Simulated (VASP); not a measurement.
# AlSi11N15 (a cell with a defect) in VASP: a series of runs, part 2 of 2

VASP 6.6.1. The steps go on from the part before.

### Step 4. Single point, PBE

Contents of INCAR:

```
PREC     = Accurate       # precision mode
ENCUT    = 520            # plane-wave cutoff, eV
EDIFF    = 1E-6           # SCF threshold, eV
ISMEAR   = -1             # smearing method
SIGMA    = 0.01           # smearing width, eV
LREAL    = F              # projectors in reciprocal space
LASPH    = T              # aspherical terms in the spheres
NELM     = 120            # most SCF steps
ALGO     = Normal         # electronic algorithm
ISIF     = 2              # what is computed and relaxed
LWAVE    = F              # write WAVECAR
LCHARG   = F              # write CHGCAR
GGA      = PE             # functional
NBANDS   = 80             # bands
NELECT   = 120.0        
GGA_COMPAT= F
```

Contents of KPOINTS:

```
regular mesh
0
Gamma
  1 1 1
```

Contents of POSCAR:

```
AlSi11N15
1.0
    7.6633883300      0.0000000000      0.0000000000
   -3.8316941700      6.6366889800      0.0000000000
    0.0000000000      0.0000000000      5.8522780000
Si N Al
11 15 1
Direct
    0.2259199284      0.8213202168      0.3768694433
    0.3974992857      0.2292544893      0.1249021301
    0.8247381845      0.5980445580      0.1248964755
    0.1739214233      0.4035901432      0.3732419488
    0.5969964766      0.7695076108      0.3758948339
    0.7700890877      0.1731640528      0.1248865576
    0.2259068253      0.8212802802      0.8729673376
    0.8214505562      0.5898818577      0.6248863828
    0.1739196279      0.4035821591      0.8765631480
    0.5969921088      0.7695079458      0.8739010425
    0.7801685935      0.1711443228      0.6248901776
    0.3337371554      0.6682766656      0.3810452234
    0.6634900310      0.3334107389      0.1248755409
    0.9648404108      0.6671538889      0.3775143834
    0.3004567351      0.9682195444      0.1249033830
    0.6674972051      0.7013699795      0.1248987265
    0.3232591186      0.2960156425      0.3660794521
    0.0293111683      0.3410275046      0.1249045371
    0.7047434117      0.0314660799      0.3744931341
    0.3337354683      0.6682569287      0.8687275637
    0.9648359662      0.6671278112      0.8722794476
    0.6733209986      1.3254933531      0.6248604458
    0.6664900035      0.6962773387      0.6249036478
    0.3232410500      0.2959863640      0.8837198377
    0.0380553693      0.3278791614      0.6249059100
    0.7047216704      0.0314642021      0.8752915560
    0.3962911973      0.2225340307      0.6248954942
```

Potentials or basis: VASP PAW PBE potentials, release 64 (Si, N, Al).

Run with:

```sh
$ cat potpaw_PBE.64/Si/POTCAR potpaw_PBE.64/N/POTCAR potpaw_PBE.64/Al/POTCAR > POTCAR
$ mpirun -np 1 vasp_gam > vasp.out
```

OUTCAR:

```text
PREC = Accurate
   ENCUT = 520
   EDIFF = 1E-6
   ISMEAR = -1
   LREAL = F
   LASPH = T
   NELM = 120
   ISIF = 2
   GGA = PE
   NELECT = 120.0

 ion  position               nearest neighbor table
   1  0.226  0.821  0.377-  12 1.74  14 1.74  15 1.77   7 2.90   7 2.95   4 3.02  27 3.04   3 3.05
                             8 3.06   5 3.06   2 3.09
   2  0.397  0.229  0.125-  24 1.69  17 1.69  15 1.75  13 1.78  27 2.93  27 2.93   9 3.02   4 3.02
                             3 3.07   6 3.09   1 3.09   7 3.09
[... 335 lines left out ...]
  Total      -20.2664951    -25.3447856     -5.4891122      0.3676043     -0.0035037     -0.0034729
  in kB     -109.0917689   -136.4275116    -29.5471394      1.9787636     -0.0188601     -0.0186941
  external PRESSURE =     -91.6888066 kB  Pullay stress =       0.0000000 kB

 VOLUME and BASIS-vectors are now :
 -----------------------------------------------------------------------------
  energy-cutoff  :      520.00
  volume of cell :      297.64
      direct lattice vectors                 reciprocal lattice vectors
     7.663388330  0.000000000  0.000000000     0.130490582  0.075338772  0.000000000
    -3.831694170  6.636688980  0.000000000     0.000000000  0.150677545  0.000000000
     0.000000000  0.000000000  5.852278000     0.000000000  0.000000000  0.170873632

 POSITION                                       TOTAL-FORCE (eV/Angst)
 -----------------------------------------------------------------------------------
     -1.41574      5.45085      2.20554        -0.013538      0.001208     -0.006007
      2.16776      1.52149      0.73096        -0.007216     -0.006162     -0.000379
      4.02877      3.96904      0.73093         0.002961      0.011678     -0.000245
     -0.21361      2.67850      2.18432         0.001888     -0.003102      0.001420
      1.62650      5.10698      2.19984         0.004635     -0.001932      0.002412
      5.23798      1.14924      0.73087         0.005957     -0.003830      0.000647
[... 19 lines left out ...]
      5.27999      0.20882      5.12245         0.004267      0.006652     -0.002451
      2.18425      1.47689      3.65706        -0.015729      0.015701      0.000037
 -----------------------------------------------------------------------------------
    total drift:                               -0.000857      0.000141     -0.000038

  FREE ENERGIE OF THE ION-ELECTRON SYSTEM (eV)
  ---------------------------------------------------
  free  energy   TOTEN  =      -224.2885899111 eV

  energy  without entropy=     -224.2615070827  energy(sigma->0) =     -224.27504850
```

OSZICAR:

```text
N       E                     dE             d eps       ncg     rms          rms(c)
DAV:   1     0.103406163007E+04    0.10341E+04   -0.65361E+04   160   0.144E+03
DAV:   2    -0.134748583662E+03   -0.11688E+04   -0.11153E+04   240   0.338E+02
DAV:   3    -0.252612983469E+03   -0.11786E+03   -0.11656E+03   192   0.115E+02
[... 22 lines left out ...]
DAV:  26    -0.224288577203E+03   -0.91648E-05   -0.19781E-05   176   0.116E-02    0.867E-03
DAV:  27    -0.224288593348E+03   -0.16145E-04   -0.33209E-06   144   0.883E-03    0.500E-02
DAV:  28    -0.224288588532E+03    0.48155E-05   -0.40751E-07   112   0.387E-03    0.389E-03
DAV:  29    -0.224288589939E+03   -0.14068E-05   -0.43274E-07   112   0.342E-03    0.849E-03
DAV:  30    -0.224288589911E+03    0.28002E-07   -0.76030E-08   104   0.159E-03
   1 F= -.22428859E+03 E0= -.22427505E+03  d E =-.270828E-01
```

stdout:

```text
POSCAR found type information on POSCAR SiN Al
 POSCAR found :  3 types and      27 ions
 scaLAPACK will be used
 -----------------------------------------------------------------------------
|                                                                             |
|                                                                             |
|     You have a (more or less) 'large supercell' and for larger cells it     |
|     might be more efficient to use real-space projection operators.         |
|     Therefore, try LREAL= Auto in the INCAR file.                           |
|     Mind: For very accurate calculation, you might also keep the            |
|     reciprocal projection scheme (i.e. LREAL=.FALSE.).                      |
|                                                                             |
 -----------------------------------------------------------------------------

 LDA part: xc-table for (Slater+PW92), standard interpolation
 POSCAR, INCAR and KPOINTS ok, starting setup
 FFT: planning ... GRIDC
 FFT: planning ... GRID_SOFT
 FFT: planning ... GRID
 WAVECAR not read
 entering main loop
 the old and the new charge density differ
 old charge density:   122.00000 new  120.00000
    0.401E+01
```

It took 2.3 min on 1 thread of Intel Xeon (Emerald Rapids), shared host; peak memory 0.39 GiB.

What came out:

```
Free energy   : -224.2886 eV
Largest force : 0.022 eV/Å
```

Forces on the atoms (eV/Å):
```
Si  -0.014  0.001 -0.006
Si  -0.007 -0.006  0.000
Si   0.003  0.012  0.000
Si   0.002 -0.003  0.001
Si   0.005 -0.002  0.002
Si   0.006 -0.004  0.001
Si  -0.013  0.002  0.005
Si   0.004  0.022  0.001
Si   0.002 -0.003 -0.001
Si   0.005 -0.002 -0.003
Si  -0.008 -0.007  0.000
N    0.013 -0.011  0.004
N   -0.008 -0.002  0.000
N   -0.008 -0.002  0.003
N   -0.007  0.010  0.000
N   -0.002  0.000  0.000
N    0.003 -0.008 -0.009
N    0.007 -0.002  0.000
N    0.004  0.007  0.002
N    0.013 -0.012 -0.004
N   -0.008 -0.002 -0.003
N    0.016 -0.005  0.000
N   -0.002  0.001  0.000
N    0.003 -0.007  0.009
N    0.003  0.001  0.000
N    0.004  0.007 -0.002
Al  -0.016  0.016  0.000
```

Caveat: the k points lie up to 1.07 Å⁻¹ apart, too coarse for converged energies, forces and pressures; the cell carries a net charge on a neutralising background, which shifts energy and pressure; the cell is charged against a uniform background, so pressure and absolute levels hang on convention.

### Step 5. Single point, PBE

Contents of INCAR:

```
  PREC = Accurate
  ENCUT = 520
  EDIFF = 1E-6
  ISMEAR = -1
  SIGMA = 0.01
  LREAL = False
  LASPH = True
  NELM = 120
  ALGO = Normal
  ISIF = 2
  LWAVE = False
  LCHARG = False
  GGA = PE
  NBANDS = 80
  NELECT = 120.0
  GGA_COMPAT = False
```

Contents of KPOINTS:

```
Automatic mesh
0
Gamma
  1 1 1
```

Contents of POSCAR:

```
AlSi11N15
1.0
    7.6633883300      0.0000000000      0.0000000000
   -3.8316941700      6.6366889800      0.0000000000
    0.0000000000      0.0000000000      5.8522780000
Si N Al
11 15 1
Direct
    0.2192308834      0.8095133004      0.3620241554
    0.4070184587      0.2243431935      0.1246943498
    0.8055086865      0.5825451534      0.1246916158
    0.1845076056      0.4053278688      0.3633057076
    0.5912041408      0.7766770472      0.3633209154
    0.7757159836      0.1901711838      0.1246904197
    0.2192267723      0.8095113416      0.8873635190
    0.9242325773      0.7335246558      0.6246917867
    0.1844987294      0.4053200335      0.8860780366
    0.5911985229      0.7766720748      0.8860498425
    0.8152832763      0.0840681252      0.6246909323
    0.3332926125      0.6657464307      0.3869862300
    0.6616251051      0.3292173261      0.1246692314
    0.9567861169      0.6615949630      0.3642002311
    0.3043405583      0.9606617124      0.1246946915
    0.6591586302      0.6969451204      0.1246876857
    0.3382394681      0.3049936506      0.3576721748
    0.0341781808      0.3486389082      0.1246955459
    0.7043245223      0.0386555707      0.3662674603
    0.3332864120      0.6657405543      0.8623934133
    0.9567851995      0.6615978258      0.8851843675
    0.2033008865      0.9175044994      0.6246912741
    0.7279613504      0.7920975378      0.6246905906
    0.3382006886      0.3049562826      0.8917218218
    0.0582153267      0.2845607208      0.6246897362
    0.7043257209      0.0386530092      0.8831132082
    0.2800590412      0.1866801358      0.6246888818
```

Potentials or basis: VASP PAW PBE potentials, release 64 (Si, N, Al).

Run with:

```sh
$ cat potpaw_PBE.64/Si/POTCAR potpaw_PBE.64/N/POTCAR potpaw_PBE.64/Al/POTCAR > POTCAR
$ mpirun -np 1 vasp_gam > vasp.out
```

OUTCAR:

```text
PREC = Accurate
   ENCUT = 520
   EDIFF = 1E-6
   ISMEAR = -1
   LREAL = False
   LASPH = True
   NELM = 120
   ISIF = 2
   GGA = PE
   NELECT = 120.0

 ion  position               nearest neighbor table
   1  0.219  0.810  0.362-  15 1.71  12 1.72  14 1.75  22 1.78   8 2.55   7 2.78   4 2.97   5 2.98
                             7 3.07   3 3.08   2 3.09  27 3.10
   2  0.407  0.224  0.125-  24 1.69  17 1.69  13 1.70  15 1.76   3 2.91   6 2.97   4 3.02   9 3.02
                            27 3.05  27 3.05   1 3.09   7 3.09
   3  0.806  0.583  0.125-  13 1.69  21 1.72  14 1.72  16 1.73   6 2.90   2 2.91   5 3.05  10 3.05
                             7 3.08   1 3.08   8 3.11   8 3.11
   4  0.185  0.405  0.363-  17 1.70  18 1.72  12 1.74  25 1.80  27 2.63   9 2.79   1 2.97   5 2.99
                             2 3.02   6 3.05   9 3.06  11 3.07
   5  0.591  0.777  0.363-  16 1.71  12 1.72  19 1.74  23 1.82  11 2.61  10 2.79   1 2.98   4 2.99
                             3 3.05  10 3.06   6 3.08   8 3.13
   6  0.776  0.190  0.125-  13 1.68  18 1.73  19 1.74  26 1.74   3 2.90   2 2.97   9 3.05   4 3.05
                             5 3.08  10 3.08  11 3.09  11 3.09
   7  0.219  0.810  0.887-  15 1.71  20 1.72  21 1.75  22 1.78   8 2.55   1 2.78   9 2.97  10 2.98
                             1 3.07   3 3.08   2 3.09  27 3.10
[... 250 lines left out ...]
      6      -9.5643      2.00000
[... 64 lines left out ...]
     71      12.3341      0.00000
     72      12.3915      0.00000
 [bands above 72 left out]

------------------------ aborting loop because EDIFF is reached ----------------------------------------

  FORCE on cell =-STRESS in cart. coord.  units (eV):
  Direction    XX          YY          ZZ          XY          YZ          ZX
  --------------------------------------------------------------------------------------
  -------------------------------------------------------------------------------------
  Total      -13.1010370    -11.7451772     15.1294526     -2.9340022     -0.0010234     -0.0012879
  in kB      -70.5210886    -63.2226812     81.4397724    -15.7933320     -0.0055090     -0.0069324
  external PRESSURE =     -17.4346658 kB  Pullay stress =       0.0000000 kB

 VOLUME and BASIS-vectors are now :
 -----------------------------------------------------------------------------
  energy-cutoff  :      520.00
  volume of cell :      297.64
      direct lattice vectors                 reciprocal lattice vectors
     7.663388330  0.000000000  0.000000000     0.130490582  0.075338772  0.000000000
    -3.831694170  6.636688980  0.000000000     0.000000000  0.150677545  0.000000000
     0.000000000  0.000000000  5.852278000     0.000000000  0.000000000  0.170873632

 POSITION                                       TOTAL-FORCE (eV/Angst)
 -----------------------------------------------------------------------------------
     -1.42176      5.37249      2.11867        -0.004030     -0.002119      0.008491
      2.25953      1.48890      0.72975         0.011116      0.004749      0.000001
      3.94079      3.86617      0.72973         0.002012      0.006490     -0.000065
     -0.13914      2.69004      2.12617        -0.001651      0.002467      0.009454
      1.55464      5.15456      2.12626        -0.000429     -0.000351      0.000135
      5.21593      1.26211      0.72972        -0.004948     -0.004347     -0.000226
[... 19 lines left out ...]
      5.24942      0.25653      5.16822         0.007452      0.006392      0.016394
      1.43090      1.23894      3.65585         0.008904     -0.010033      0.000039
 -----------------------------------------------------------------------------------
    total drift:                               -0.000097     -0.000343     -0.000192

  FREE ENERGIE OF THE ION-ELECTRON SYSTEM (eV)
  ---------------------------------------------------
  free  energy   TOTEN  =      -226.6449463018 eV

  energy  without entropy=     -226.6449463018  energy(sigma->0) =     -226.64494630
```

stdout:

```text
POSCAR found type information on POSCAR SiN Al
 POSCAR found :  3 types and      27 ions
 scaLAPACK will be used
 -----------------------------------------------------------------------------
|                                                                             |
|                                                                             |
|     You have a (more or less) 'large supercell' and for larger cells it     |
|     might be more efficient to use real-space projection operators.         |
|     Therefore, try LREAL= Auto in the INCAR file.                           |
|     Mind: For very accurate calculation, you might also keep the            |
|     reciprocal projection scheme (i.e. LREAL=.FALSE.).                      |
|                                                                             |
 -----------------------------------------------------------------------------

 LDA part: xc-table for (Slater+PW92), standard interpolation
 POSCAR, INCAR and KPOINTS ok, starting setup
 FFT: planning ... GRIDC
 FFT: planning ... GRID_SOFT
 FFT: planning ... GRID
 WAVECAR not read
 entering main loop
 the old and the new charge density differ
 old charge density:   122.00000 new  120.00000
    0.411E+01
```

It took 48 s on 1 thread of Intel Xeon 8481C, shared host; peak memory 0.41 GiB.

Results:

```yaml
Free_energy: -226.6449 eV
Largest_force: 0.029 eV/Å
```

Forces in eV/Å, atoms in the order of the input:
```
Si  -0.004 -0.002  0.008
Si   0.011  0.005  0.000
Si   0.002  0.006  0.000
Si  -0.002  0.002  0.009
Si   0.000  0.000  0.000
Si  -0.005 -0.004  0.000
Si  -0.004 -0.002 -0.009
Si  -0.009 -0.003  0.000
Si  -0.002  0.003 -0.009
Si   0.000  0.000  0.001
Si  -0.006  0.021  0.000
N   -0.005 -0.005 -0.004
N   -0.005 -0.007  0.000
N   -0.012 -0.002 -0.022
N   -0.007  0.022  0.000
N    0.017 -0.004  0.000
N    0.006 -0.009 -0.026
N   -0.003 -0.011  0.000
N    0.007  0.007 -0.016
N   -0.005 -0.005  0.004
N   -0.012 -0.001  0.022
N    0.014  0.008  0.000
N    0.007 -0.014 -0.001
N    0.006 -0.008  0.026
N   -0.008  0.009  0.000
N    0.007  0.006  0.016
Al   0.009 -0.010  0.000
```

Levels at points of the mesh, in eV from the Fermi level:
| k point | band 56 | band 57 | band 58 | band 59 | band 60 | band 61 | band 62 | band 63 | band 64 | band 65 |
| --- | --- | --- | --- | --- | --- | --- | --- | --- | --- | --- |
| (0.00, 0.00, 0.00) | -1.14 | -0.94 | -0.49 | -0.38 | -0.28 | 3.34 | 4.10 | 4.26 | 4.45 | 4.88 |

Caveat: the k points lie up to 1.07 Å⁻¹ apart, too coarse for converged energies, forces and pressures; the cell carries a net charge on a neutralising background, which shifts energy and pressure; the cell is charged against a uniform background, so pressure and absolute levels hang on convention.
